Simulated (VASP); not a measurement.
# ZrS2 (P-3m1) in VASP: G0W0 quasiparticle levels with r2SCAN

Aim: the G0W0 quasiparticle levels of ZrS2 with r2SCAN.

All numbers are computed with VASP 6.6.1; they aren't measurements. Logs are shortened: lines on timing, memory, paths and dates and some standing lists are left out, and cuts for length are marked.

## (1) The cell of the first run

It takes space group P-3m1 (No. 164, trigonal). The conventional cell has a = 3.674 Å, b = 3.674 Å, c = 5.857 Å, α = 90.00°, β = 90.00°, γ = 120.00°. Zr (site symmetry -3m) has 6 S at 2.57 Å within 3.4 Å. S (site symmetry 3m) has 3 Zr at 2.57 Å within 3.4 Å.

## (2) G0W0 quasiparticle levels, r2SCAN

POSCAR reads:

```
ZrS2
1.0
    3.6743619249      0.0000000000      0.0000000000
   -1.8371809625      3.1820907696      0.0000000000
    0.0000000000      0.0000000000      5.8571358083
Zr S
1 2
Direct
    0.0000000000      0.0000000000      0.0000000000
    0.6666666667      0.3333333333      0.7537648221
    0.3333333333      0.6666666667      0.2462351779
```

INCAR.step1 reads:

```
SYSTEM = ZrS2
PREC = Accurate ; ENCUT = 500
EDIFF = 1E-8 ; ISMEAR = 0
SIGMA = 0.01 ; LREAL = .FALSE.
LASPH = .TRUE. ; NELM = 80
ALGO = Normal ; LWAVE = .TRUE.
LCHARG = .FALSE. ; METAGGA = R2SCAN
LMIXTAU = .TRUE.
```

INCAR.step2 reads:

```
SYSTEM = ZrS2
PREC = Accurate ; ENCUT = 500
EDIFF = 1E-8 ; ISMEAR = 0
SIGMA = 0.01 ; LREAL = .FALSE.
LASPH = .TRUE. ; NELM = 1
ALGO = Exact ; LWAVE = .TRUE.
LCHARG = .FALSE. ; METAGGA = R2SCAN
LMIXTAU = .TRUE. ; NBANDS = 269
LOPTICS = .TRUE. ; ISTART = 1
```

INCAR.step3 reads:

```
SYSTEM = ZrS2
PREC = Accurate ; ENCUT = 500
EDIFF = 1E-8 ; ISMEAR = 0
SIGMA = 0.01 ; LREAL = .FALSE.
LASPH = .TRUE. ; ALGO = EVGW0
LWAVE = .FALSE. ; LCHARG = .FALSE.
METAGGA = R2SCAN ; LMIXTAU = .TRUE.
NELMGW = 1 ; NBANDS = 269
ENCUTGW = 140.0 ; NOMEGA = 96
PRECFOCK = Fast ; ISTART = 1
NBANDSGW = 20 ; OMEGAMAX = 30
```

KPOINTS reads:

```
Automatic mesh
0
G
  6 6 2
  0 0 0
```

Potentials or basis: VASP PAW PBE potentials, release 64 (Zr_sv_GW, S_GW).

On the command line:

```console
$ cat potpaw_PBE.64/Zr_sv_GW/POTCAR potpaw_PBE.64/S_GW/POTCAR > POTCAR
$ cp INCAR.step1 INCAR
$ mpirun -np 1 vasp_std > vasp.out
$ cp INCAR.step2 INCAR
$ mpirun -np 1 vasp_std > vasp.out
$ cp INCAR.step3 INCAR
$ mpirun -np 1 vasp_std > vasp.out
```

OUTCAR:

```text
SYSTEM = ZrS2
   PREC = Accurate
   ENCUT = 500
   EDIFF = 1E-8
   ISMEAR = 0
   LREAL = .FALSE.
   LASPH = .TRUE.
   METAGGA = R2SCAN
   NELMGW = 1
   ENCUTGW = 140.0
   PRECFOCK = Fast
   ISTART = 1

 ion  position               nearest neighbor table
   1  0.000  0.000  0.000-
   2  0.667  0.333  0.754-
   3  0.333  0.667  0.246-

  LATTYP: Found a hexagonal cell.
 ALAT       =     3.6743619249
 C/A-ratio  =     1.5940552205

  Lattice vectors:

 A1 = (   3.6743619249,   0.0000000000,   0.0000000000)
 A2 = (  -1.8371809625,   3.1820907696,   0.0000000000)
 A3 = (   0.0000000000,   0.0000000000,   5.8571358083)

Analysis of symmetry for initial positions (statically):
=====================================================================
 Subroutine PRICEL returns:
 Original cell was already a primitive cell.

 Routine SETGRP: Setting up the symmetry group for a
 hexagonal supercell.

 Subroutine GETGRP returns: Found 12 space group operations
 (whereof 12 operations were pure point group operations)
 out of a pool of 24 trial point group operations.

The static configuration has the point symmetry D_3d.

Analysis of symmetry for dynamics (positions and initial velocities):
=====================================================================
 Subroutine PRICEL returns:
 Original cell was already a primitive cell.

 Routine SETGRP: Setting up the symmetry group for a
 hexagonal supercell.

 Subroutine GETGRP returns: Found 12 space group operations
 (whereof 12 operations were pure point group operations)
 out of a pool of 24 trial point group operations.

The dynamic configuration has the point symmetry D_3d.

 Subroutine INISYM returns: Found 12 space group operations
 (whereof 12 operations are pure point group operations),
 and found     1 'primitive' translations

----------------------------------------------------------------------------------------

                                     Primitive cell

  volume of cell :      68.4825

  direct lattice vectors                    reciprocal lattice vectors
     3.674361925  0.000000000  0.000000000     0.272156097  0.157129396  0.000000000
    -1.837180962  3.182090770  0.000000000     0.000000000  0.314258792  0.000000000
     0.000000000  0.000000000  5.857135808     0.000000000  0.000000000  0.170731913

  length of vectors
     3.674361925  3.674361925  5.857135808     0.314258792  0.314258792  0.170731913

  position of ions in fractional coordinates (direct lattice)
     0.000000000  0.000000000  0.000000000
     0.666666667  0.333333333  0.753764822
     0.333333333  0.666666667  0.246235178

  ion indices of the primitive-cell ions
   primitive index   ion index
                 1           1
                 2           2
                 3           3

----------------------------------------------------------------------------------------

 KPOINTS: Automatic mesh

Automatic generation of k-mesh.
 Grid dimensions read from file:
 generate k-points for:    6    6    2

 Generating k-lattice:

  Cartesian coordinates                     Fractional coordinates (reciprocal lattice)
     0.045359349  0.026188233  0.000000000     0.166666667 -0.000000000  0.000000000
     0.000000000  0.052376465  0.000000000     0.000000000  0.166666667  0.000000000
     0.000000000  0.000000000  0.085365956     0.000000000  0.000000000  0.500000000

  Length of vectors
     0.052376465  0.052376465  0.085365956

  Shift w.r.t. Gamma in fractional coordinates (k-lattice)
     0.000000000  0.000000000  0.000000000

 Subroutine IBZKPT returns following result:
 ===========================================

 Found     14 irreducible k-points:

 Following reciprocal coordinates:
            Coordinates               Weight
  0.000000  0.000000  0.000000      1.000000
  0.166667 -0.000000  0.000000      6.000000
  0.333333 -0.000000  0.000000      6.000000
  0.500000 -0.000000  0.000000      3.000000
  0.166667  0.166667  0.000000      6.000000
  0.333333  0.166667  0.000000     12.000000
  0.333333  0.333333  0.000000      2.000000
  0.000000  0.000000  0.500000      1.000000
  0.166667 -0.000000  0.500000      6.000000
  0.333333 -0.000000  0.500000      6.000000
  0.500000 -0.000000  0.500000      3.000000
  0.166667  0.166667  0.500000      6.000000
  0.333333  0.166667  0.500000     12.000000
  0.333333  0.333333  0.500000      2.000000
   k-points           NKPTS =     14   k-points in BZ     NKDIM =     72   number of bands    NBANDS=    269
   number of dos      NEDOS =    301   number of ions     NIONS =      3
   total plane-waves  NPLWV =  37632
   dimension x,y,z NGX =    28 NGY =   28 NGZ =   48
   dimension x,y,z NGXF=    56 NGYF=   56 NGZF=   96
   ions per type =               1   2
   NGX,Y,Z   is equivalent  to a cutoff of  12.67, 12.67, 13.62 a.u.
   NGXF,Y,Z  is equivalent  to a cutoff of  25.34, 25.34, 27.25 a.u.
 SYSTEM =  ZrS2
   PREC   = accura    normal or accurate (medium, high low for compatibility)
   ISTART =      1    job   : 0-new  1-cont  2-samecut
   ICHARG =      0    charge: 1-file 2-atom 10-const
   ISPIN  =      1    spin polarized calculation?
   LNONCOLLINEAR =      F non collinear calculations
   LSORBIT =      F    spin-orbit coupling
   LASPH  =      T    aspherical Exc in radial PAW
   ENCUT  =  500.0 eV  36.75 Ry    6.06 a.u.   6.70  6.70 10.68*2*pi/ulx,y,z
   NELM   =     60;   NELMIN=  2; NELMDL=  0     # of ELM steps
   EDIFF  = 0.1E-07   stopping-criterion for ELM
   LREAL  =      F    real-space projection
   EDIFFG = 0.1E-06   stopping-criterion for IOM
   NSW    =      0    number of steps for IOM
   IBRION =     -1    ionic relax: 0-MD 1-quasi-New 2-CG
   NFREE  =      0    steps in history (QN), initial steepest desc. (CG)
   ISIF   =      0    stress and relaxation
   ISYM   =      3    0-nonsym 1-usesym 2-fastsym
   POTIM  = 0.5000    time-step for ionic-motion
   TEBEG  =    0.0;   TEEND  =   0.0 temperature during run
   PSTRESS=    0.0 pullay stress
   NELECT =      24.0000    total number of electrons
   NUPDOWN=      -1.0000    fix difference up-down
   EMIN   =  10.00;   EMAX   =-10.00  energy-range for DOS
   EFERMI =   0.00;   METHOD = LEGACY
   ISMEAR =     0;   SIGMA  =   0.01  broadening in eV -4-tet -1-fermi 0-gaus
   EFERMI_NEDOS =   21; number of points for ismear=-14 and -15
   IALGO  =     38    algorithm
   IMIX   =      4    mixing-type and parameters
     AMIX     =   0.40;   BMIX     =  1.00
     AMIX_MAG =   1.60;   BMIX_MAG =  1.00
  volume/ion in A,a.u.               =      22.83       154.05
  Fermi-wavevector in a.u.,A,eV,Ry     =   1.154211  2.181143 18.125731  1.332204
  Thomas-Fermi vector in A             =   2.290849
   LORBIT       =      0    0 simple, 1 ext, 2 COOP (PROOUT), +10 PAW based schemes
   METAGGA = R2SCAN    functional components
   LHFCALC =     T    Hartree Fock is set to
   PRECFOCK=fast      Normal, Fast or Accurate (Low or Medium for compatibility)
   ENCUT4O =  -1.0   cutoff for four orbital integrals eV
   NKREDX  =     1    reduce k-point grid by
   NKREDY  =     1    reduce k-point grid by
   NKREDZ  =     1    reduce k-point grid by
   AEXX    =    1.0000 exact exchange contribution
   HFSCREEN=    0.0000 screening length (either q_TF or 0.3 A-1)
   HFSCREENC=   0.0000 screening length for correlation (either q_TF or 0.3 A-1)
   ENCUTFOCK=  -1.0 apply spherical cutoff to Coloumb kernel
   IVDW    =     0    specifies the selected vdW correction
   LEPSILON=     F    determine dielectric tensor
   LRPA    =     F    only Hartree local field effects (RPA)
   LRPAFORCE           =     F    calculate RPA forces
   ENCUTGW             = 140.0    cutoff for response function in eV
   ENCUTGWSOFT         = 112.0    soft cutoff for Coulomb kernel in GW response function in eV
   ENCUTLF             =  -1.0    cutoff for local field effects
   NELMGW              =     1    number of iterations in solving QP/BSE equation
   NELMHF              =     1    number of iterations in the inner HF iteration
   NKREDLFX            =     1    NKREDLFY  =   1   NKREDLFZ  =   1
 non-spin polarized calculation
 Gauss-broadening in eV      SIGMA  =   0.01
  energy-cutoff  :      500.00
  volume of cell :       68.48
 maximum number of plane-waves:      1785
 NGX is ok and might be reduce to    28
   NGX = 13   NGY = 13   NGZ = 21
 maximum number of plane-waves:       266

 QP shifts <psi_nk| G(iteration)W_0 |psi_nk>: iteration 1
 for sc-GW calculations column KS-energies equals QP-energies in previous step
 and V_xc(KS)=  KS-energies - (<T + V_ion + V_H > + <T+V_H+V_ion>^1  + <V_x>^1)

 k-point   1 :       0.0000    0.0000    0.0000
  band No.  KS-energies  QP-energies   sigma(KS)   V_xc(KS)     V^pw_x(r,r')   Z            occupation Imag(sigma)

      1     -46.3383     -46.0019     -21.7322     -22.3000     -34.2322       0.5926       2.0000       1.0517
      2     -23.6884     -24.0041     -20.6379     -20.1613     -27.5390       0.6626       2.0000       0.6005
      3     -23.5323     -23.8849     -20.8547     -20.3300     -27.5917       0.6719       2.0000       0.4568
      4     -23.5323     -23.8849     -20.8547     -20.3300     -27.5917       0.6719       2.0000       0.4568
      5      -8.9069      -8.7759     -13.7915     -14.0031     -21.2481       0.6195       2.0000       1.1883
      6      -7.3471      -7.3560     -14.8260     -14.8126     -21.4778       0.6609       2.0000       0.9630
[... 12 lines left out ...]
     19      11.0201      10.7937      -9.3395      -9.0503      -4.7360       0.7830       0.0000      -0.1498
     20      14.4206      14.6031      -9.7380      -9.9726      -4.7433       0.7775       0.0000      -0.2614

 k-point   2 :       0.1667   -0.0000    0.0000
  band No.  KS-energies  QP-energies   sigma(KS)   V_xc(KS)     V^pw_x(r,r')   Z            occupation Imag(sigma)

      1     -46.3322     -45.9963     -21.7374     -22.3022     -34.2327       0.5946       2.0000       1.0543
      2     -23.6729     -23.9970     -20.6647     -20.1772     -27.5432       0.6648       2.0000       0.5722
      3     -23.6005     -23.9429     -20.7718     -20.2604     -27.5826       0.6696       2.0000       0.5144
      4     -23.5467     -23.8997     -20.8426     -20.3163     -27.5912       0.6707       2.0000       0.4635
      5      -8.6238      -8.5308     -13.9915     -14.1403     -21.2692       0.6250       2.0000       1.1322
      6      -7.4285      -7.4180     -14.7936     -14.8097     -21.4970       0.6557       2.0000       0.9640
[... 12 lines left out ...]
     19      12.4186      12.3950     -10.2963     -10.2655      -5.3559       0.7688       0.0000      -0.2487
     20      14.2205      14.3074      -9.8798      -9.9925      -4.7337       0.7721       0.0000      -0.3269
[... 246 lines left out ...]
      3     -23.6303     -23.9735     -20.7445     -20.2289     -27.5675       0.6656       2.0000       0.5109
      4     -23.6219     -23.9756     -20.7665     -20.2363     -27.5719       0.6671       2.0000       0.4896
      5      -7.8261      -7.7518     -14.5453     -14.6619     -21.4827       0.6372       2.0000       1.0083
      6      -7.4628      -7.4517     -14.8328     -14.8499     -21.5019       0.6512       2.0000       0.9412
[... 12 lines left out ...]
     19      13.0258      13.0523     -10.0684     -10.1026      -5.1056       0.7772       0.0000      -0.2592
     20      14.1442      14.2077      -9.9798     -10.0626      -4.8293       0.7663       0.0000      -0.3219

 k-point  14 :       0.3333    0.3333    0.5000
  band No.  KS-energies  QP-energies   sigma(KS)   V_xc(KS)     V^pw_x(r,r')   Z            occupation Imag(sigma)

      1     -46.3143     -45.9737     -21.7530     -22.3157     -34.2352       0.6053       2.0000       1.0642
      2     -23.7162     -24.0528     -20.6524     -20.1499     -27.5724       0.6699       2.0000       0.6025
      3     -23.7162     -24.0528     -20.6524     -20.1499     -27.5724       0.6699       2.0000       0.6025
      4     -23.6188     -23.9728     -20.7639     -20.2340     -27.5593       0.6682       2.0000       0.4676
      5      -7.5765      -7.5331     -14.7439     -14.8114     -21.5178       0.6434       2.0000       0.9645
      6      -7.5765      -7.5331     -14.7439     -14.8114     -21.5178       0.6434       2.0000       0.9645
[... 12 lines left out ...]
     19      13.6126      13.6589     -10.7273     -10.7877      -5.3188       0.7656       0.0000      -0.3738
     20      13.6126      13.6589     -10.7273     -10.7877      -5.3188       0.7656       0.0000      -0.3738
```

It took 67 min on 1 thread of Intel Xeon 8259CL, shared host; peak memory 1.3 GiB.

Results:

```
Quasiparticle gap                                   : 1.91 eV
Least direct quasiparticle gap                      : 2.61 eV
Band gap of the starting levels on the mesh         : 1.19 eV
Least direct gap of the starting levels on the mesh : 1.81 eV
```

Caveat: the k points lie up to 0.54 Å⁻¹ apart; bands, screening cutoff and mesh are small and nothing is extrapolated, so the quasiparticle values aren't converged.
